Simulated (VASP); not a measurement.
# Sb (P4/mmm) in VASP: a series of runs, part 2 of 2

VASP 6.6.1. The steps go on from the part before.

## (3) Electric field gradients, PBEsol (zz strain of +1 %)

File INCAR:

```
SYSTEM = Sb
ALGO = Normal
EDIFF = 1E-8
ENCUT = 400
GGA = PS
GGA_COMPAT = .FALSE.
ISIF = 2
ISMEAR = -1
LASPH = .TRUE.
LCHARG = .FALSE.
LEFG = .TRUE.
LREAL = .FALSE.
LWAVE = .FALSE.
NBANDS = 8
NELM = 120
PREC = Accurate
SIGMA = 0.08
```

File KPOINTS:

```
k-points
0
G
  12 12 12
  0 0 0
```

File POSCAR:

```
Sb
1.0
    3.1600000000      0.0000000000      0.0000000000
    0.0000000000      3.1600000000      0.0000000000
    0.0000000000      0.0000000000      3.1916000000
Sb
1
Direct
    0.0000000000      0.0000000000      0.0000000000
```

Potentials or basis: VASP PAW PBE potentials, release 64 (Sb).

Run with:

```sh
> cat potpaw_PBE.64/Sb/POTCAR > POTCAR
> mpirun -np 1 vasp_std > vasp.out
```

OUTCAR:

```text
SYSTEM = Sb
   EDIFF = 1E-8
   ENCUT = 400
   GGA = PS
   ISIF = 2
   ISMEAR = -1
   LASPH = .TRUE.
   LREAL = .FALSE.
   NELM = 120
   PREC = Accurate

 ion  position               nearest neighbor table
   1  0.000  0.000  0.000-

  LATTYP: Found a simple tetragonal cell.
 ALAT       =     3.1600000000
 C/A-ratio  =     1.0100000000

  Lattice vectors:

 A1 = (   3.1600000000,   0.0000000000,   0.0000000000)
 A2 = (   0.0000000000,   3.1600000000,   0.0000000000)
 A3 = (   0.0000000000,   0.0000000000,   3.1916000000)

Analysis of symmetry for initial positions (statically):
=====================================================================
 Subroutine PRICEL returns:
 Original cell was already a primitive cell.

 Routine SETGRP: Setting up the symmetry group for a
 simple tetragonal supercell.

 Subroutine GETGRP returns: Found 16 space group operations
 (whereof 16 operations were pure point group operations)
 out of a pool of 16 trial point group operations.

The static configuration has the point symmetry D_4h.

Analysis of symmetry for dynamics (positions and initial velocities):
=====================================================================
 Subroutine PRICEL returns:
 Original cell was already a primitive cell.

 Routine SETGRP: Setting up the symmetry group for a
 simple tetragonal supercell.

 Subroutine GETGRP returns: Found 16 space group operations
 (whereof 16 operations were pure point group operations)
 out of a pool of 16 trial point group operations.

The dynamic configuration has the point symmetry D_4h.

 Subroutine INISYM returns: Found 16 space group operations
 (whereof 16 operations are pure point group operations),
 and found     1 'primitive' translations

----------------------------------------------------------------------------------------

                                     Primitive cell

  volume of cell :      31.8700

  direct lattice vectors                    reciprocal lattice vectors
     3.160000000  0.000000000  0.000000000     0.316455696  0.000000000  0.000000000
     0.000000000  3.160000000  0.000000000     0.000000000  0.316455696  0.000000000
     0.000000000  0.000000000  3.191600000     0.000000000  0.000000000  0.313322471

  length of vectors
     3.160000000  3.160000000  3.191600000     0.316455696  0.316455696  0.313322471

  position of ions in fractional coordinates (direct lattice)
     0.000000000  0.000000000  0.000000000

  ion indices of the primitive-cell ions
   primitive index   ion index
                 1           1

----------------------------------------------------------------------------------------

 KPOINTS: k-points

Automatic generation of k-mesh.
 Grid dimensions read from file:
 generate k-points for:   12   12   12

 Generating k-lattice:

[... 67 lines left out ...]
   ISIF   =      2    stress and relaxation
   ISYM   =      2    0-nonsym 1-usesym 2-fastsym
   POTIM  = 0.5000    time-step for ionic-motion
   TEBEG  =    0.0;   TEEND  =   0.0 temperature during run
   PSTRESS=    0.0 pullay stress
   NELECT =       5.0000    total number of electrons
   NUPDOWN=      -1.0000    fix difference up-down
   EMIN   =  10.00;   EMAX   =-10.00  energy-range for DOS
   EFERMI =   0.00;   METHOD = LEGACY
   ISMEAR =    -1;   SIGMA  =   0.08  broadening in eV -4-tet -1-fermi 0-gaus
   EFERMI_NEDOS =   21; number of points for ismear=-14 and -15
   IALGO  =     38    algorithm
   IMIX   =      4    mixing-type and parameters
     AMIX     =   0.40;   BMIX     =  1.00
     AMIX_MAG =   1.60;   BMIX_MAG =  1.00
  volume/ion in A,a.u.               =      31.87       215.07
  Fermi-wavevector in a.u.,A,eV,Ry     =   0.882952  1.668538 10.607169  0.779605
  Thomas-Fermi vector in A             =   2.003653
   LORBIT       =      0    0 simple, 1 ext, 2 COOP (PROOUT), +10 PAW based schemes
   GGA     = PS    functional components
   LHFCALC =     F    Hartree Fock is set to
   AEXX    =    0.0000 exact exchange contribution
   IVDW    =     0    specifies the selected vdW correction
   LEPSILON=     F    determine dielectric tensor
   LRPA    =     F    only Hartree local field effects (RPA)
 non-spin polarized calculation
  energy-cutoff  :      400.00
  volume of cell :       31.87
 maximum number of plane-waves:       595
 NGX is ok and might be reduce to    24

 number of electron       5.0000001 magnetization

 Free energy of the ion-electron system (eV)
  ---------------------------------------------------
  ext. energy  EPLUGINS =         0.00000000
  ---------------------------------------------------
  free energy    TOTEN  =        -4.47370139 eV

  energy without entropy =       -4.45804735  energy(sigma->0) =       -4.46587437

 E-fermi :   6.2400     XC(G=0):  -9.4779

 val. band max:        6.2193856085   @ k =   0.0833   0.0000   0.1667
 cond. band min:       6.2593742009   @ k =   0.4167   0.3333   0.4167
 fundamental gap:      0.0399885923
 Fermi energy:         6.2399731093

 k-point     1 :       0.0000    0.0000    0.0000
  band No.  band energies     occupation
      1      -5.7300      2.00000
      2       9.1017      0.00000
      3       9.3614      0.00000
      4       9.3614      0.00000
      5      12.9877      0.00000
      6      13.1267      0.00000
      7      13.9381      0.00000
      8      23.4878      0.00000
[... 243 lines left out ...]
 k-point    24 :       0.4167    0.3333    0.0000
  band No.  band energies     occupation
      1      -2.3416      2.00000
      2       2.7869      2.00000
      3       4.5381      2.00000
      4      10.3764      0.00000
      5      12.0042      0.00000
      6      16.6108      0.00000
      7      18.7167      0.00000
      8      18.9841      0.00000

 [... further k-points ...]

------------------------ aborting loop because EDIFF is reached ----------------------------------------

  FORCE on cell =-STRESS in cart. coord.  units (eV):
  Direction    XX          YY          ZZ          XY          YZ          ZX
  --------------------------------------------------------------------------------------
  -------------------------------------------------------------------------------------
  Total       -0.9574977     -0.9574977     -1.0548274      0.0000000      0.0000000     -0.0000000
  in kB      -48.1355254    -48.1355254    -53.0285023      0.0000000      0.0000000     -0.0000000
  external PRESSURE =     -49.7665177 kB  Pullay stress =       0.0000000 kB

 VOLUME and BASIS-vectors are now :
 -----------------------------------------------------------------------------
  energy-cutoff  :      400.00
  volume of cell :       31.87
      direct lattice vectors                 reciprocal lattice vectors
     3.160000000  0.000000000  0.000000000     0.316455696  0.000000000  0.000000000
     0.000000000  3.160000000  0.000000000     0.000000000  0.316455696  0.000000000
     0.000000000  0.000000000  3.191600000     0.000000000  0.000000000  0.313322471

 POSITION                                       TOTAL-FORCE (eV/Angst)
 -----------------------------------------------------------------------------------
      0.00000      0.00000      0.00000         0.000000      0.000000      0.000000
 -----------------------------------------------------------------------------------
    total drift:                               -0.000000      0.000000      0.000000

  FREE ENERGIE OF THE ION-ELECTRON SYSTEM (eV)
  ---------------------------------------------------
  free  energy   TOTEN  =        -4.4737013906 eV

  energy  without entropy=       -4.4580473528  energy(sigma->0) =       -4.46587437

 Electric field gradients (V/A^2)
---------------------------------------------------------------------
 ion       V_xx      V_yy      V_zz      V_xy      V_xz      V_yz
---------------------------------------------------------------------
   1       1.043     1.043    -2.086     0.000    -0.000     0.000
---------------------------------------------------------------------

 Electric field gradients after diagonalization (V/A^2)
 (convention: |V_zz| > |V_xx| > |V_yy|)
----------------------------------------------------------------------
 ion       V_xx      V_yy      V_zz     asymmetry (V_yy - V_xx)/ V_zz
----------------------------------------------------------------------
   1       1.043     1.043    -2.086       0.000
----------------------------------------------------------------------

           NMR quadrupolar parameters

 Cq : quadrupolar parameter    Cq=e*Q*V_zz/h
 eta: asymmetry parameters     (V_yy - V_xx)/ V_zz
 Q  : nuclear electric quadrupole moment in mb (millibarn)
----------------------------------------------------------------------
 ion       Cq(MHz)       eta       Q (mb)
----------------------------------------------------------------------
   1      -0.005       0.000       1.000
----------------------------------------------------------------------
```

It took 17 s on 1 thread of Intel Xeon (Emerald Rapids), shared host; peak memory 0.16 GiB.

What came out:

```yaml
Free_energy: -4.4737 eV
Pressure: -5.0 GPa
Band_gap_on_the_k_mesh: zero (an odd number of electrons rules out a gap without spin polarisation)
Largest_electric_field_gradient_by_atom: Sb -2.1 V/Å²
```

Levels at points of the mesh, in eV from the Fermi level:
```
           k point  band 1  band 2  band 3  band 4  band 5  band 6  band 7  band 8
(0.00, 0.00, 0.00)  -11.97    2.86    3.12    3.12    6.75    6.89    7.70   17.25
(0.50, 0.00, 0.00)   -9.74   -5.22    4.69    4.96    8.81   10.22   10.92   11.04
(0.50, 0.50, 0.00)   -7.40   -3.29   -3.29    2.31    6.52   12.25   12.88   12.88
(0.00, 0.00, 0.50)   -9.86   -5.19    4.86    4.86    8.81   10.36   10.93   11.28
(0.50, 0.00, 0.50)   -7.53   -3.38   -3.25    2.29    6.69   12.34   12.98   13.05
(0.50, 0.50, 0.50)   -4.97   -1.59   -1.59   -1.44    4.79    4.87    4.87    6.92
```

Electric field gradients, principal values (V/Å²):
| atom | least | middle | greatest (by size) |
| --- | --- | --- | --- |
| 1 Sb | 1.043 | 1.043 | -2.086 |

Caveat: the cell differs from its parent crystal (zz strain of +1 %); the cell stands under tension; without QUAD_EFG the Cq values of the log hold for a quadrupole moment of 1 mb, not for the nuclei; the PAW data sets were made with another functional, which shifts forces and pressure a little; spin-orbit coupling is left out, which moves the levels of the heavy elements; an odd number of electrons without spin polarisation forces a metal; a magnetic or distorted state may lie lower.

The gap in the log of VASP goes by the Fermi energy; the results here count the filled bands.